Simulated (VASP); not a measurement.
Wanted: the native input for a VASP 6.6.1 run.

- Task: single point
- Functional: PBE
- Potentials or basis: VASP PAW PBE potentials, release 64 (Cd, Se, S)
- Cutoff: 520 eV
- k mesh: 4 × 4 × 4
- Occupations: gaussian, width 0.1 eV
- Spin: no spin polarisation
- Dipole correction: no
- Further INCAR settings: ALGO = Normal; EDIFF = 1e-07; NBANDS = 46

The structure of Cd4Se3S lies in POSCAR:

```
Cd4Se3S
1.0
   -2.9451736700      2.9451736700      5.8903473400
    2.9451736700     -2.9451736700      5.8903473400
    2.9451736700      2.9451736700     -5.8903473400
Cd Se S
4 3 1
Direct
    0.8750000000      0.3750000000      0.0000000000
    0.1250000000      0.1250000000      0.5000000000
    0.3750000000      0.8750000000      0.0000000000
    0.6250000000      0.6250000000      0.5000000000
    0.2500000000      0.7500000000      0.5000000000
    0.7500000000      0.2500000000      0.5000000000
    0.0000000000      0.0000000000      0.0000000000
    0.5000000000      0.5000000000      0.0000000000
```

These files were run (other wordings do the same):

INCAR

```
SYSTEM = Cd4Se3S
  PREC = Accurate
  ENCUT = 520
  EDIFF = 1E-7
  ISMEAR = 0
  SIGMA = 0.1
  LREAL = .FALSE.
  LASPH = .TRUE.
  NELM = 80
  ALGO = Normal
  ISIF = 2
  LWAVE = .FALSE.
  LCHARG = .FALSE.
  GGA = PE
  NBANDS = 46
```

KPOINTS

```
regular mesh
0
G
  4 4 4
  0 0 0
```

Potentials or basis: VASP PAW PBE potentials, release 64 (Cd, Se, S).

Command:

```console
$ cat potpaw_PBE.64/Cd/POTCAR potpaw_PBE.64/Se/POTCAR potpaw_PBE.64/S/POTCAR > POTCAR
$ mpirun -np 1 vasp_std > vasp.out
```

It gave:

The pressure is 7.9 GPa, the largest force is 0.639 eV/Å and the band gap on the k mesh is 0.88 eV.

Caveat: the cell stands under pressure.

It took 2.2 min on 1 thread of AMD EPYC 9R45 (Zen 5) (shared host), peak memory 0.42 GiB.
